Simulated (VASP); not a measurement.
# Ir (P6_3/mmc) in VASP: notebook

Runs on Ir. Level: LDA. Tasks: single point.

Everything below comes from runs of VASP 6.6.1. Logs are shortened: lines on timing, memory, paths and dates and some standing lists are left out, and cuts for length are marked.

## (1) The cell of the first run

It takes space group P6_3/mmc (No. 194, hexagonal). Conventional cell: a = 2.532 Å, b = 2.532 Å, c = 4.106 Å, α = 90.00°, β = 90.00°, γ = 120.00°. Within 3.3 Å of Ir (site symmetry -6m2) lie 12 Ir at 2.52 to 2.53 Å.

This isn't the form of Ir at room conditions, which is fcc.

## (2) Single point, LDA, collinear spin (11.40 Å³/atom)

Input file INCAR:

```
SYSTEM = Ir
ALGO = Fast ; EDIFF = 1E-6
ENCUT = 520 ; ISIF = 2
ISMEAR = 0 ; ISPIN = 2
LASPH = .True. ; LCHARG = .False.
LMAXMIX = 4 ; LORBIT = 11
LREAL = .False. ; LWAVE = .False.
MAGMOM = 0.3 0.3 ; NBANDS = 20
NELM = 150 ; NUPDOWN = 0.6
PREC = Accurate ; SIGMA = 0.15
```

Input file KPOINTS:

```
k-points
0
Gamma
  21 21 12
  0 0 0
```

Input file POSCAR:

```
Ir
1.0
    2.5320989223      0.0000000000      0.0000000000
   -1.2660494611      2.1928619916      0.0000000000
    0.0000000000      0.0000000000      4.1055058928
Ir
2
Direct
    0.6666666667      0.3333333333      0.7500000000
    0.3333333333      0.6666666667      0.2500000000
```

Potentials or basis: VASP PAW LDA potentials, release 64 (Ir).

Run with:

```sh
cat potpaw_LDA.64/Ir/POTCAR > POTCAR
mpirun -np 1 vasp_std > vasp.out
```

OUTCAR:

```text
SYSTEM = Ir
   EDIFF = 1E-6
   ENCUT = 520
   ISIF = 2
   ISMEAR = 0
   ISPIN = 2
   LASPH = .True.
   LORBIT = 11
   LREAL = .False.
   NELM = 150
   NUPDOWN = 0.6
   PREC = Accurate

 ion  position               nearest neighbor table
   1  0.667  0.333  0.750-   2 2.52   2 2.52   2 2.52   2 2.52   2 2.52   2 2.52
   2  0.333  0.667  0.250-   1 2.52   1 2.52   1 2.52   1 2.52   1 2.52   1 2.52

  LATTYP: Found a hexagonal cell.
 ALAT       =     2.5320989223
 C/A-ratio  =     1.6213844794

  Lattice vectors:

 A1 = (   2.5320989223,   0.0000000000,   0.0000000000)
 A2 = (  -1.2660494611,   2.1928619916,   0.0000000000)
 A3 = (   0.0000000000,   0.0000000000,   4.1055058928)

Analysis of symmetry for initial positions (statically):
=====================================================================
 Subroutine PRICEL returns:
 Original cell was already a primitive cell.

 Routine SETGRP: Setting up the symmetry group for a
 hexagonal supercell.

 Subroutine GETGRP returns: Found 24 space group operations
 (whereof 12 operations were pure point group operations)
 out of a pool of 24 trial point group operations.

The static configuration has the point symmetry D_3d.
 The point group associated with its full space group is D_6h.

Analysis of symmetry for dynamics (positions and initial velocities):
=====================================================================
 Subroutine PRICEL returns:
 Original cell was already a primitive cell.

 Routine SETGRP: Setting up the symmetry group for a
 hexagonal supercell.

 Subroutine GETGRP returns: Found 24 space group operations
 (whereof 12 operations were pure point group operations)
 out of a pool of 24 trial point group operations.

The dynamic configuration has the point symmetry D_3d.
 The point group associated with its full space group is D_6h.

Analysis of structural, dynamic, and magnetic symmetry:
=====================================================================
 Subroutine PRICEL returns:
 Original cell was already a primitive cell.

 Routine SETGRP: Setting up the symmetry group for a
 hexagonal supercell.

 Subroutine GETGRP returns: Found 24 space group operations
 (whereof 12 operations were pure point group operations)
 out of a pool of 24 trial point group operations.

The overall configuration has the point symmetry D_3d.
 The point group associated with its full space group is D_6h.

 Subroutine INISYM returns: Found 24 space group operations
 (whereof 12 operations are pure point group operations),
 and found     1 'primitive' translations

----------------------------------------------------------------------------------------

                                     Primitive cell

  volume of cell :      22.7960

  direct lattice vectors                    reciprocal lattice vectors
     2.532098922  0.000000000  0.000000000     0.394929278  0.228012525  0.000000000
    -1.266049461  2.192861992  0.000000000     0.000000000  0.456025050  0.000000000
     0.000000000  0.000000000  4.105505893     0.000000000  0.000000000  0.243575342

  length of vectors
     2.532098922  2.532098922  4.105505893     0.456025050  0.456025050  0.243575342

  position of ions in fractional coordinates (direct lattice)
     0.666666667  0.333333333  0.750000000
     0.333333333  0.666666667  0.250000000

  ion indices of the primitive-cell ions
   primitive index   ion index
                 1           1
                 2           2

----------------------------------------------------------------------------------------

 KPOINTS: k-points

Automatic generation of k-mesh.
 Grid dimensions read from file:
 generate k-points for:   21   21   12

 Generating k-lattice:

  Cartesian coordinates                     Fractional coordinates (reciprocal lattice)
     0.018806156  0.010857739  0.000000000     0.047619048 -0.000000000  0.000000000
     0.000000000  0.021715479  0.000000000     0.000000000  0.047619048  0.000000000
     0.000000000  0.000000000  0.020297945     0.000000000  0.000000000  0.083333333

  Length of vectors
     0.021715479  0.021715479  0.020297945

  Shift w.r.t. Gamma in fractional coordinates (k-lattice)
     0.000000000  0.000000000  0.000000000

 Subroutine IBZKPT returns following result:
 ===========================================

 Found    336 irreducible k-points:

 Following reciprocal coordinates:
            Coordinates               Weight
  0.000000  0.000000  0.000000      1.000000
  0.047619 -0.000000  0.000000      6.000000
  0.095238  0.000000  0.000000      6.000000
  0.142857  0.000000  0.000000      6.000000
  0.190476  0.000000  0.000000      6.000000
  0.238095 -0.000000  0.000000      6.000000
[... 16 lines left out ...]
  0.142857  0.095238  0.000000     12.000000
  0.190476  0.095238  0.000000     12.000000
 [... further k-points ...]
   k-points           NKPTS =    336   k-points in BZ     NKDIM =    336   number of bands    NBANDS=     20
   number of dos      NEDOS =    301   number of ions     NIONS =      2
   total plane-waves  NPLWV =  12800
   dimension x,y,z NGX =    20 NGY =   20 NGZ =   32
   dimension x,y,z NGXF=    40 NGYF=   40 NGZF=   64
   ions per type =               2
   NGX,Y,Z   is equivalent  to a cutoff of  13.13, 13.13, 12.96 a.u.
   NGXF,Y,Z  is equivalent  to a cutoff of  26.26, 26.26, 25.92 a.u.
 SYSTEM =  Ir
   PREC   = accura    normal or accurate (medium, high low for compatibility)
   ISTART =      0    job   : 0-new  1-cont  2-samecut
   ICHARG =      2    charge: 1-file 2-atom 10-const
   ISPIN  =      2    spin polarized calculation?
   LNONCOLLINEAR =      F non collinear calculations
   LSORBIT =      F    spin-orbit coupling
   LASPH  =      T    aspherical Exc in radial PAW
   ENCUT  =  520.0 eV  38.22 Ry    6.18 a.u.   4.71  4.71  7.63*2*pi/ulx,y,z
   NELM   =    150;   NELMIN=  2; NELMDL= -5     # of ELM steps
   EDIFF  = 0.1E-05   stopping-criterion for ELM
   LREAL  =      F    real-space projection
   EDIFFG = 0.1E-04   stopping-criterion for IOM
   NSW    =      0    number of steps for IOM
   IBRION =     -1    ionic relax: 0-MD 1-quasi-New 2-CG
   NFREE  =      0    steps in history (QN), initial steepest desc. (CG)
   ISIF   =      2    stress and relaxation
   ISYM   =      2    0-nonsym 1-usesym 2-fastsym
   POTIM  = 0.5000    time-step for ionic-motion
   TEBEG  =    0.0;   TEEND  =   0.0 temperature during run
   PSTRESS=    0.0 pullay stress
   NELECT =      18.0000    total number of electrons
   NUPDOWN=       0.6000    fix difference up-down
   EMIN   =  10.00;   EMAX   =-10.00  energy-range for DOS
   EFERMI =   0.00;   METHOD = LEGACY
   ISMEAR =     0;   SIGMA  =   0.15  broadening in eV -4-tet -1-fermi 0-gaus
   EFERMI_NEDOS =   21; number of points for ismear=-14 and -15
   IALGO  =     68    algorithm
   IMIX   =      4    mixing-type and parameters
     AMIX     =   0.40;   BMIX     =  1.00
     AMIX_MAG =   1.60;   BMIX_MAG =  1.00
  volume/ion in A,a.u.               =      11.40        76.92
  Fermi-wavevector in a.u.,A,eV,Ry     =   1.513141  2.859422 31.151848  2.289596
  Thomas-Fermi vector in A             =   2.622972
   LORBIT       =     11    0 simple, 1 ext, 2 COOP (PROOUT), +10 PAW based schemes
   GGA     = CA    functional components
   LHFCALC =     F    Hartree Fock is set to
   AEXX    =    0.0000 exact exchange contribution
   IVDW    =     0    specifies the selected vdW correction
   LEPSILON=     F    determine dielectric tensor
   LRPA    =     F    only Hartree local field effects (RPA)
 spin polarized calculation
 RMM-DIIS sequential band-by-band and
 Gauss-broadening in eV      SIGMA  =   0.15
  energy-cutoff  :      520.00
  volume of cell :       22.80
 maximum number of plane-waves:       628
 NGX is ok and might be reduce to    20

 number of electron      18.0000000 magnetization       0.6000000

 Free energy of the ion-electron system (eV)
  ---------------------------------------------------
  ext. energy  EPLUGINS =         0.00000000
  ---------------------------------------------------
  free energy    TOTEN  =       -18.61042348 eV

  energy without entropy =      -18.59130879  energy(sigma->0) =      -18.60086613

 E-fermi :  14.4338     XC(G=0): -15.4118

 val. band max:       15.0084497253   @ k =   0.3810   0.2381   0.4167
 cond. band min:      14.4460616788   @ k =   0.1429   0.1429   0.4167
 fundamental gap:     -0.5623880465
 Fermi energy:        15.0085049744

 spin component 1

 k-point     1 :       0.0000    0.0000    0.0000
  band No.  band energies     occupation
      1       0.9459      1.00000
      2       3.8021      1.00000
      3       9.1083      1.00000
      4       9.2160      1.00000
      5       9.2160      1.00000
      6      10.1694      1.00000
[... 12 lines left out ...]
     19      39.2834      0.00000
     20      39.4647      0.00000
[... 507 lines left out ...]
 k-point    24 :       0.1905    0.0952    0.0000
  band No.  band energies     occupation
      1       3.6107      1.00000
      2       5.5946      1.00000
      3       7.3345      1.00000
      4       7.5670      1.00000
      5       9.1684      1.00000
      6       9.3850      1.00000
[... 12 lines left out ...]
     19      37.3571      0.00000
     20      41.2067      0.00000

 [... further k-points ...]

 spin component 2

 k-point     1 :       0.0000    0.0000    0.0000
  band No.  band energies     occupation
      1       1.0377      1.00000
      2       3.9329      1.00000
      3       9.2787      1.00000
      4       9.3778      1.00000
      5       9.3778      1.00000
      6      10.3356      1.00000
[... 12 lines left out ...]
     19      39.4064      0.00000
     20      39.4273      0.00000
[... 507 lines left out ...]
 k-point    24 :       0.1905    0.0952    0.0000
  band No.  band energies     occupation
      1       3.7074      1.00000
      2       5.7343      1.00000
      3       7.4794      1.00000
      4       7.7101      1.00000
      5       9.3232      1.00000
      6       9.5512      1.00000
[... 12 lines left out ...]
     19      37.4613      0.00000
     20      41.3462      0.00000

 [... further k-points ...]

------------------------ aborting loop because EDIFF is reached ----------------------------------------

  FORCE on cell =-STRESS in cart. coord.  units (eV):
  Direction    XX          YY          ZZ          XY          YZ          ZX
  --------------------------------------------------------------------------------------
  -------------------------------------------------------------------------------------
  Total       19.5078691     19.5078691     19.8270353      0.0000000      0.0000000      0.0000000
  in kB     1371.0767539   1371.0767539   1393.5087927      0.0000000      0.0000000      0.0000000
  external PRESSURE =    1378.5541001 kB  Pullay stress =       0.0000000 kB

 VOLUME and BASIS-vectors are now :
 -----------------------------------------------------------------------------
  energy-cutoff  :      520.00
  volume of cell :       22.80
      direct lattice vectors                 reciprocal lattice vectors
     2.532098922  0.000000000  0.000000000     0.394929278  0.228012525  0.000000000
    -1.266049461  2.192861992  0.000000000     0.000000000  0.456025050  0.000000000
     0.000000000  0.000000000  4.105505893     0.000000000  0.000000000  0.243575342

 POSITION                                       TOTAL-FORCE (eV/Angst)
 -----------------------------------------------------------------------------------
      1.26605      0.73095      3.07913         0.000000      0.000000      0.000000
     -0.00000      1.46191      1.02638        -0.000000     -0.000000      0.000000
 -----------------------------------------------------------------------------------
    total drift:                                0.000000     -0.000000     -0.000000

  FREE ENERGIE OF THE ION-ELECTRON SYSTEM (eV)
  ---------------------------------------------------
  free  energy   TOTEN  =       -18.6104234784 eV

  energy  without entropy=      -18.5913087860  energy(sigma->0) =      -18.60086613

 total charge

# of ion       s       p       d       tot
------------------------------------------
    1        0.821   1.082   7.453   9.356
    2        0.821   1.082   7.453   9.356
--------------------------------------------------
tot          1.641   2.163  14.907  18.711

 magnetization (x)

# of ion       s       p       d       tot
------------------------------------------
    1        0.003   0.009   0.278   0.290
    2        0.003   0.009   0.278   0.290
--------------------------------------------------
tot          0.005   0.018   0.557   0.580
```

Run time: 3.7 min. Hardware: 1 thread of Intel Xeon 8481C, shared host; peak memory 0.31 GiB.

What came out:

* Free energy: -18.6104 eV
* Pressure: 137.9 GPa
* Net moment: 0.60 μB per cell
* Site moments: Ir +0.29 μB

Caveat: the cell stands under pressure; spin-orbit coupling is left out, which moves the levels of the heavy elements; the total moment is fixed, so each spin has its own Fermi level and the state may be an excited one.

## (3) Single point, LDA, collinear spin (11.40 Å³/atom)

Input file INCAR:

```
PREC = Accurate ; ENCUT = 520
EDIFF = 1E-6 ; ISMEAR = 0
SIGMA = 0.15 ; LREAL = False
LASPH = True ; NELM = 150
ALGO = Normal ; ISIF = 2
LWAVE = False ; LCHARG = False
ISPIN = 2 ; MAGMOM = 0.7 0.7
LORBIT = 11 ; NUPDOWN = 1.4
LMAXMIX = 4 ; GGA = CA
NBANDS = 20
```

Input file KPOINTS:

```
regular mesh
0
Gamma
  21 21 12
```

POSCAR is that of step 2.

Potentials or basis: VASP PAW LDA potentials, release 64 (Ir).

Run with:

```sh
cat potpaw_LDA.64/Ir/POTCAR > POTCAR
mpirun -np 1 vasp_std > vasp.out
```

OUTCAR:

```text
PREC = Accurate
   ENCUT = 520
   EDIFF = 1E-6
   ISMEAR = 0
   LREAL = False
   LASPH = True
   NELM = 150
   ISIF = 2
   ISPIN = 2
   LORBIT = 11
   NUPDOWN = 1.4
   GGA = CA

 ion  position               nearest neighbor table
   1  0.667  0.333  0.750-   2 2.52   2 2.52   2 2.52   2 2.52   2 2.52   2 2.52
   2  0.333  0.667  0.250-   1 2.52   1 2.52   1 2.52   1 2.52   1 2.52   1 2.52

  LATTYP: Found a hexagonal cell.
 ALAT       =     2.5320989223
 C/A-ratio  =     1.6213844794

  Lattice vectors:

[... 1323 lines left out ...]
  external PRESSURE =    1435.9036688 kB  Pullay stress =       0.0000000 kB

 VOLUME and BASIS-vectors are now :
 -----------------------------------------------------------------------------
  energy-cutoff  :      520.00
  volume of cell :       22.80
      direct lattice vectors                 reciprocal lattice vectors
     2.532098922  0.000000000  0.000000000     0.394929278  0.228012525  0.000000000
    -1.266049461  2.192861992  0.000000000     0.000000000  0.456025050  0.000000000
     0.000000000  0.000000000  4.105505893     0.000000000  0.000000000  0.243575342

 POSITION                                       TOTAL-FORCE (eV/Angst)
 -----------------------------------------------------------------------------------
      1.26605      0.73095      3.07913        -0.000000      0.000000      0.000000
     -0.00000      1.46191      1.02638         0.000000     -0.000000      0.000000
 -----------------------------------------------------------------------------------
    total drift:                                0.000000     -0.000000     -0.000000

  FREE ENERGIE OF THE ION-ELECTRON SYSTEM (eV)
  ---------------------------------------------------
  free  energy   TOTEN  =       -18.2291009377 eV

  energy  without entropy=      -18.2109079339  energy(sigma->0) =      -18.22000444

 total charge

# of ion       s       p       d       tot
------------------------------------------
    1        0.822   1.078   7.459   9.359
    2        0.822   1.078   7.459   9.359
--------------------------------------------------
tot          1.643   2.156  14.918  18.717

 magnetization (x)

# of ion       s       p       d       tot
------------------------------------------
    1        0.007   0.023   0.649   0.678
    2        0.007   0.023   0.649   0.678
--------------------------------------------------
tot          0.013   0.046   1.297   1.356
```

stdout:

```text
POSCAR found type information on POSCAR Ir
 POSCAR found :  1 types and       2 ions
 scaLAPACK will be used
 LDA part: xc-table for (Slater(with rela. corr.)+CA(PZ))
 , standard interpolation
 POSCAR, INCAR and KPOINTS ok, starting setup
 FFT: planning ... GRIDC
 FFT: planning ... GRID_SOFT
 FFT: planning ... GRID
 WAVECAR not read
 entering main loop
```

It took 3.3 min on 1 thread of Intel Xeon 8481C, shared host; peak memory 0.31 GiB.

What came out:

```
Free energy  : -18.2291 eV
Pressure     : 143.6 GPa
Net moment   : 1.40 μB per cell
Site moments : Ir +0.68 μB
```

Caveat: the cell stands under pressure; spin-orbit coupling is left out, which moves the levels of the heavy elements; the total moment is fixed, so each spin has its own Fermi level and the state may be an excited one.
